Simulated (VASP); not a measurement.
# BaZrO3 (Pm-3m) in VASP: further runs

BaZrO3 is run at these levels: LDA; tasks: single point.

All numbers are computed with VASP 6.6.1; they aren't measurements. Logs are shortened: lines on timing, memory, paths and dates and some standing lists are left out, and cuts for length are marked.

## Step 1: The cell of the first run

Symmetry: Pm-3m, No. 221, cubic system. Conventional cell: a = 4.189 Å, b = 4.189 Å, c = 4.189 Å, α = 90.00°, β = 90.00°, γ = 90.00°. Ba (site symmetry m-3m) has 12 O at 2.96 Å and 8 Zr at 3.63 Å within 3.9 Å. Within 2.8 Å of Zr (site symmetry m-3m) lie 6 O at 2.09 Å. Within 2.8 Å of O (site symmetry 4/mmm) lie 2 Zr at 2.09 Å.

## Step 2: Single point, LDA (14.70 Å³/atom)

File INCAR:

```
SYSTEM = BaZrO3
PREC     = Accurate       ! precision mode
ENCUT    = 600            ! plane-wave cutoff, eV
EDIFF    = 1E-6           ! SCF threshold, eV
ISMEAR   = 0              ! smearing method
SIGMA    = 0.02           ! smearing width, eV
LREAL    = .FALSE.        ! projectors in reciprocal space
LASPH    = .TRUE.         ! aspherical terms in the spheres
NELM     = 120            ! most SCF steps
ALGO     = Normal         ! electronic algorithm
ISIF     = 2              ! what is computed and relaxed
LWAVE    = .FALSE.        ! write WAVECAR
LCHARG   = .TRUE.         ! write CHGCAR
GGA      = CA             ! functional
LELF     = .TRUE.         ! ELF
LVHAR    = .TRUE.       
NBANDS   = 28             ! bands
GGA_COMPAT= .FALSE.
```

File KPOINTS:

```
Automatic mesh
0
G
  6 6 6
  0 0 0
```

File POSCAR:

```
BaZrO3
1.0
    4.1885893285      0.0000000000      0.0000000000
    0.0000000000      4.1885893285      0.0000000000
    0.0000000000      0.0000000000      4.1885893285
Ba Zr O
1 1 3
Direct
    0.0000000000      0.0000000000      0.0000000000
    0.5000000000      0.5000000000      0.5000000000
    0.5000000000      0.0000000000      0.5000000000
    0.5000000000      0.5000000000      0.0000000000
    0.0000000000      0.5000000000      0.5000000000
```

Potentials or basis: VASP PAW LDA potentials, release 64 (Ba_sv, Zr_sv, O).

Launch:

```console
cat potpaw_LDA.64/Ba_sv/POTCAR potpaw_LDA.64/Zr_sv/POTCAR potpaw_LDA.64/O/POTCAR > POTCAR
mpirun -np 1 vasp_std > vasp.out
```

OUTCAR:

```text
SYSTEM = BaZrO3
   PREC = Accurate
   ENCUT = 600
   EDIFF = 1E-6
   ISMEAR = 0
   LREAL = .FALSE.
   LASPH = .TRUE.
   NELM = 120
   ISIF = 2
   GGA = CA

 ion  position               nearest neighbor table
   1  0.000  0.000  0.000-   3 2.96   4 2.96   5 2.96   3 2.96   5 2.96   4 2.96   5 2.96   5 2.96
                             3 2.96   4 2.96   3 2.96   4 2.96   2 3.63   2 3.63   2 3.63   2 3.63
   2  0.500  0.500  0.500-   3 2.09   4 2.09   5 2.09   4 2.09   3 2.09   5 2.09   1 3.63   1 3.63
                             1 3.63   1 3.63   1 3.63   1 3.63   1 3.63   1 3.63
   3  0.500  0.000  0.500-   2 2.09   2 2.09   1 2.96   1 2.96   1 2.96   1 2.96
   4  0.500  0.500  0.000-   2 2.09   2 2.09   1 2.96   1 2.96   1 2.96   1 2.96
   5  0.000  0.500  0.500-   2 2.09   2 2.09   1 2.96   1 2.96   1 2.96   1 2.96

  LATTYP: Found a simple cubic cell.
 ALAT       =     4.1885893285

  Lattice vectors:

 A1 = (   4.1885893285,   0.0000000000,   0.0000000000)
 A2 = (   0.0000000000,   4.1885893285,   0.0000000000)
 A3 = (   0.0000000000,   0.0000000000,   4.1885893285)

Analysis of symmetry for initial positions (statically):
=====================================================================
 Subroutine PRICEL returns:
 Original cell was already a primitive cell.

 Routine SETGRP: Setting up the symmetry group for a
 simple cubic supercell.

 Subroutine GETGRP returns: Found 48 space group operations
 (whereof 48 operations were pure point group operations)
 out of a pool of 48 trial point group operations.

The static configuration has the point symmetry O_h .

Analysis of symmetry for dynamics (positions and initial velocities):
=====================================================================
 Subroutine PRICEL returns:
 Original cell was already a primitive cell.

 Routine SETGRP: Setting up the symmetry group for a
 simple cubic supercell.

 Subroutine GETGRP returns: Found 48 space group operations
 (whereof 48 operations were pure point group operations)
 out of a pool of 48 trial point group operations.

The dynamic configuration has the point symmetry O_h .

 Subroutine INISYM returns: Found 48 space group operations
 (whereof 48 operations are pure point group operations),
 and found     1 'primitive' translations

----------------------------------------------------------------------------------------

                                     Primitive cell

  volume of cell :      73.4858

  direct lattice vectors                    reciprocal lattice vectors
     4.188589328  0.000000000  0.000000000     0.238743864  0.000000000  0.000000000
     0.000000000  4.188589328  0.000000000     0.000000000  0.238743864  0.000000000
     0.000000000  0.000000000  4.188589328     0.000000000  0.000000000  0.238743864

  length of vectors
     4.188589328  4.188589328  4.188589328     0.238743864  0.238743864  0.238743864

  position of ions in fractional coordinates (direct lattice)
     0.000000000  0.000000000  0.000000000
     0.500000000  0.500000000  0.500000000
     0.500000000  0.000000000  0.500000000
     0.500000000  0.500000000  0.000000000
     0.000000000  0.500000000  0.500000000

  ion indices of the primitive-cell ions
   primitive index   ion index
                 1           1
                 2           2
                 3           3
                 4           4
                 5           5

----------------------------------------------------------------------------------------

 KPOINTS: Automatic mesh

Automatic generation of k-mesh.
 Grid dimensions read from file:
 generate k-points for:    6    6    6

 Generating k-lattice:

  Cartesian coordinates                     Fractional coordinates (reciprocal lattice)
     0.039790644  0.000000000  0.000000000     0.166666667  0.000000000  0.000000000
     0.000000000  0.039790644  0.000000000     0.000000000  0.166666667  0.000000000
     0.000000000  0.000000000  0.039790644     0.000000000  0.000000000  0.166666667

  Length of vectors
     0.039790644  0.039790644  0.039790644

  Shift w.r.t. Gamma in fractional coordinates (k-lattice)
     0.000000000  0.000000000  0.000000000

 Subroutine IBZKPT returns following result:
 ===========================================

 Found     20 irreducible k-points:

 Following reciprocal coordinates:
            Coordinates               Weight
  0.000000  0.000000  0.000000      1.000000
  0.166667  0.000000  0.000000      6.000000
  0.333333  0.000000  0.000000      6.000000
  0.500000  0.000000  0.000000      3.000000
  0.166667  0.166667  0.000000     12.000000
  0.333333  0.166667  0.000000     24.000000
[... 12 lines left out ...]
  0.500000  0.500000  0.333333      6.000000
  0.500000  0.500000  0.500000      1.000000
   k-points           NKPTS =     20   k-points in BZ     NKDIM =     20   number of bands    NBANDS=     28
   number of dos      NEDOS =    301   number of ions     NIONS =      5
   total plane-waves  NPLWV =  46656
   dimension x,y,z NGX =    36 NGY =   36 NGZ =   36
   dimension x,y,z NGXF=    72 NGYF=   72 NGZF=   72
   ions per type =               1   1   3
   NGX,Y,Z   is equivalent  to a cutoff of  14.29, 14.29, 14.29 a.u.
   NGXF,Y,Z  is equivalent  to a cutoff of  28.58, 28.58, 28.58 a.u.
 SYSTEM =  BaZrO3
   PREC   = accura    normal or accurate (medium, high low for compatibility)
   ISTART =      0    job   : 0-new  1-cont  2-samecut
   ICHARG =      2    charge: 1-file 2-atom 10-const
   ISPIN  =      1    spin polarized calculation?
   LNONCOLLINEAR =      F non collinear calculations
   LSORBIT =      F    spin-orbit coupling
   LASPH  =      T    aspherical Exc in radial PAW
   ENCUT  =  600.0 eV  44.10 Ry    6.64 a.u.   8.37  8.37  8.37*2*pi/ulx,y,z
   NELM   =    120;   NELMIN=  2; NELMDL= -5     # of ELM steps
   EDIFF  = 0.1E-05   stopping-criterion for ELM
   LREAL  =      F    real-space projection
   EDIFFG = 0.1E-04   stopping-criterion for IOM
   NSW    =      0    number of steps for IOM
   IBRION =     -1    ionic relax: 0-MD 1-quasi-New 2-CG
   NFREE  =      0    steps in history (QN), initial steepest desc. (CG)
   ISIF   =      2    stress and relaxation
   ISYM   =      2    0-nonsym 1-usesym 2-fastsym
   POTIM  = 0.5000    time-step for ionic-motion
   TEBEG  =    0.0;   TEEND  =   0.0 temperature during run
   PSTRESS=    0.0 pullay stress
   NELECT =      40.0000    total number of electrons
   NUPDOWN=      -1.0000    fix difference up-down
   EMIN   =  10.00;   EMAX   =-10.00  energy-range for DOS
   EFERMI =   0.00;   METHOD = LEGACY
   ISMEAR =     0;   SIGMA  =   0.02  broadening in eV -4-tet -1-fermi 0-gaus
   EFERMI_NEDOS =   21; number of points for ismear=-14 and -15
   IALGO  =     38    algorithm
   IMIX   =      4    mixing-type and parameters
     AMIX     =   0.40;   BMIX     =  1.00
     AMIX_MAG =   1.60;   BMIX_MAG =  1.00
  volume/ion in A,a.u.               =      14.70        99.18
  Fermi-wavevector in a.u.,A,eV,Ry     =   1.336679  2.525957 24.309667  1.786710
  Thomas-Fermi vector in A             =   2.465287
   LORBIT       =      0    0 simple, 1 ext, 2 COOP (PROOUT), +10 PAW based schemes
   GGA     = CA    functional components
   LHFCALC =     F    Hartree Fock is set to
   AEXX    =    0.0000 exact exchange contribution
   IVDW    =     0    specifies the selected vdW correction
   LEPSILON=     F    determine dielectric tensor
   LRPA    =     F    only Hartree local field effects (RPA)
 non-spin polarized calculation
 Gauss-broadening in eV      SIGMA  =   0.02
  energy-cutoff  :      600.00
  volume of cell :       73.49
 maximum number of plane-waves:      2470
 NGX is ok and might be reduce to    36
   NGX = 17   NGY = 17   NGZ = 17

 number of electron      40.0000009 magnetization

 Free energy of the ion-electron system (eV)
  ---------------------------------------------------
  ext. energy  EPLUGINS =         0.00000000
  ---------------------------------------------------
  free energy    TOTEN  =       -45.73260036 eV

  energy without entropy =      -45.73260036  energy(sigma->0) =      -45.73260036

 E-fermi :   3.7342     XC(G=0): -11.2476

 val. band max:        3.4824220837   @ k =   0.5000   0.5000   0.5000
 cond. band min:       6.5570385705   @ k =   0.0000   0.0000   0.0000
 fundamental gap:      3.0746164868
 Fermi energy:         3.7342337451

 k-point     1 :       0.0000    0.0000    0.0000
  band No.  band energies     occupation
      1     -43.1652      2.00000
      2     -21.6440      2.00000
      3     -21.5063      2.00000
      4     -21.5063      2.00000
      5     -21.5063      2.00000
      6     -12.5780      2.00000
[... 20 lines left out ...]
     27      10.9991      0.00000
     28      10.9991      0.00000

 k-point     2 :       0.1667    0.0000    0.0000
  band No.  band energies     occupation
      1     -43.1643      2.00000
      2     -21.7256      2.00000
      3     -21.5044      2.00000
      4     -21.5044      2.00000
      5     -21.4725      2.00000
      6     -12.5883      2.00000
[... 20 lines left out ...]
     27      11.0006      0.00000
     28      11.6733      0.00000

 k-point     3 :       0.3333    0.0000    0.0000
  band No.  band energies     occupation
      1     -43.1626      2.00000
      2     -21.8589      2.00000
      3     -21.5007      2.00000
      4     -21.5007      2.00000
      5     -21.4298      2.00000
      6     -12.7046      2.00000
[... 20 lines left out ...]
     27      11.0544      0.00000
     28      11.2150      0.00000

 k-point     4 :       0.5000    0.0000    0.0000
  band No.  band energies     occupation
      1     -43.1617      2.00000
      2     -21.9197      2.00000
      3     -21.4988      2.00000
      4     -21.4988      2.00000
      5     -21.4118      2.00000
      6     -12.7701      2.00000
[... 20 lines left out ...]
     27      10.9857      0.00000
     28      11.9870      0.00000

 k-point     5 :       0.1667    0.1667    0.0000
  band No.  band energies     occupation
      1     -43.1634      2.00000
      2     -21.7439      2.00000
      3     -21.5694      2.00000
      4     -21.5026      2.00000
      5     -21.4378      2.00000
      6     -12.5374      2.00000
[... 20 lines left out ...]
     27      11.4250      0.00000
     28      11.5940      0.00000

 k-point     6 :       0.3333    0.1667    0.0000
  band No.  band energies     occupation
      1     -43.1617      2.00000
      2     -21.8329      2.00000
      3     -21.5797      2.00000
      4     -21.4989      2.00000
      5     -21.4306      2.00000
      6     -12.5854      2.00000
[... 339 lines left out ...]
      5     -21.4924      2.00000
      6     -11.7785      2.00000
[... 20 lines left out ...]
     27      11.7421      0.00000
     28      11.7421      0.00000

 k-point    18 :       0.5000    0.3333    0.3333
  band No.  band energies     occupation
      1     -43.1565      2.00000
      2     -21.7598      2.00000
      3     -21.6836      2.00000
      4     -21.6815      2.00000
      5     -21.5105      2.00000
      6     -11.7139      2.00000
[... 20 lines left out ...]
     27      11.7135      0.00000
     28      12.4354      0.00000

 k-point    19 :       0.5000    0.5000    0.3333
  band No.  band energies     occupation
      1     -43.1557      2.00000
      2     -21.7422      2.00000
      3     -21.7422      2.00000
      4     -21.6802      2.00000
      5     -21.5168      2.00000
      6     -11.6068      2.00000
[... 20 lines left out ...]
     27      11.9877      0.00000
     28      12.7965      0.00000

 k-point    20 :       0.5000    0.5000    0.5000
  band No.  band energies     occupation
      1     -43.1548      2.00000
      2     -21.7396      2.00000
      3     -21.7396      2.00000
      4     -21.7396      2.00000
      5     -21.5071      2.00000
      6     -11.3110      2.00000
[... 20 lines left out ...]
     27      12.6706      0.00000
     28      12.6706      0.00000

------------------------ aborting loop because EDIFF is reached ----------------------------------------

  FORCE on cell =-STRESS in cart. coord.  units (eV):
  Direction    XX          YY          ZZ          XY          YZ          ZX
  --------------------------------------------------------------------------------------
  -------------------------------------------------------------------------------------
  Total       -1.6891266     -1.6891266     -1.6891266      0.0000000      0.0000000     -0.0000000
  in kB      -36.8272626    -36.8272626    -36.8272626      0.0000000      0.0000000     -0.0000000
  external PRESSURE =     -36.8272626 kB  Pullay stress =       0.0000000 kB

 VOLUME and BASIS-vectors are now :
 -----------------------------------------------------------------------------
  energy-cutoff  :      600.00
  volume of cell :       73.49
      direct lattice vectors                 reciprocal lattice vectors
     4.188589328  0.000000000  0.000000000     0.238743864  0.000000000  0.000000000
     0.000000000  4.188589328  0.000000000     0.000000000  0.238743864  0.000000000
     0.000000000  0.000000000  4.188589328     0.000000000  0.000000000  0.238743864

 POSITION                                       TOTAL-FORCE (eV/Angst)
 -----------------------------------------------------------------------------------
      0.00000      0.00000      0.00000         0.000000      0.000000      0.000000
      2.09429      2.09429      2.09429         0.000000      0.000000      0.000000
      2.09429      0.00000      2.09429         0.000000      0.000000      0.000000
      2.09429      2.09429      0.00000         0.000000      0.000000      0.000000
      0.00000      2.09429      2.09429         0.000000      0.000000      0.000000
 -----------------------------------------------------------------------------------
    total drift:                                0.000000      0.000000      0.000000

  FREE ENERGIE OF THE ION-ELECTRON SYSTEM (eV)
  ---------------------------------------------------
  free  energy   TOTEN  =       -45.7326003647 eV

  energy  without entropy=      -45.7326003647  energy(sigma->0) =      -45.73260036
```

It took 64 s on 1 thread of Intel Xeon 8481C, shared host; peak memory 0.2 GiB.

What came out:

```yaml
Free_energy: -45.7326 eV
Pressure: -3.7 GPa
Band_gap_on_the_k_mesh: 3.07 eV (least direct gap 3.29 eV)
```

Caveat: the cell stands under tension; spin-orbit coupling is left out, which moves the levels of the heavy elements. A k mesh can miss the band edges.

## Step 3: Single point, LDA (12.98 Å³/atom)

This run uses another cell than the first one, of 12.98 Å³/atom.

File INCAR:

```
ALGO = Normal
EDIFF = 1E-6
ENCUT = 600
GGA = CA
GGA_COMPAT = F
ISIF = 2
ISMEAR = 0
LASPH = T
LCHARG = T
LELF = T
LREAL = F
LVHAR = T
LWAVE = F
NBANDS = 28
NELM = 120
PREC = Accurate
SIGMA = 0.02
```

File KPOINTS:

```
k-points
0
Gamma
  6 6 6
```

POSCAR, as its differences from that of step 2:

```diff
@@ -2,5 +2,5 @@
 1.0
-    4.1885893285      0.0000000000      0.0000000000
-    0.0000000000      4.1885893285      0.0000000000
-    0.0000000000      0.0000000000      4.1885893285
+    4.0191650186      0.0000000000      0.0000000000
+    0.0000000000      4.0191650186      0.0000000000
+    0.0000000000      0.0000000000      4.0191650186
 Ba Zr O
```

Potentials or basis: VASP PAW LDA potentials, release 64 (Ba_sv, Zr_sv, O).

Launch:

```console
cat potpaw_LDA.64/Ba_sv/POTCAR potpaw_LDA.64/Zr_sv/POTCAR potpaw_LDA.64/O/POTCAR > POTCAR
mpirun -np 1 vasp_std > vasp.out
```

Run time: 22 s. Hardware: 1 thread of Intel Xeon 8481C, shared host; peak memory 0.18 GiB.

The run converged. Its results:

- Free energy: -45.2921 eV
- Pressure: 22.3 GPa
- Band gap on the k mesh: 3.30 eV (least direct gap 3.31 eV)

Levels at points of the mesh, in eV from the valence-band top:
```
           k point  band 16  band 17  band 18  band 19  band 20  band 21  band 22  band 23  band 24  band 25
(0.00, 0.00, 0.00)    -1.20    -1.20    -0.01    -0.01    -0.01     3.30     3.30     3.30     4.65     4.65
(0.50, 0.00, 0.00)    -1.96    -1.93    -1.93    -0.17    -0.17     3.89     6.50     6.50     6.82     7.25
(0.50, 0.50, 0.00)    -2.89    -0.89    -0.89    -0.39    -0.10     6.45     6.45     7.07     7.25     8.66
(0.50, 0.50, 0.50)    -2.55    -2.55     0.00     0.00     0.00     6.42     6.42     6.42     8.11     8.11
```

Caveat: the cell stands under pressure; spin-orbit coupling is left out, which moves the levels of the heavy elements. A k mesh can miss the band edges.
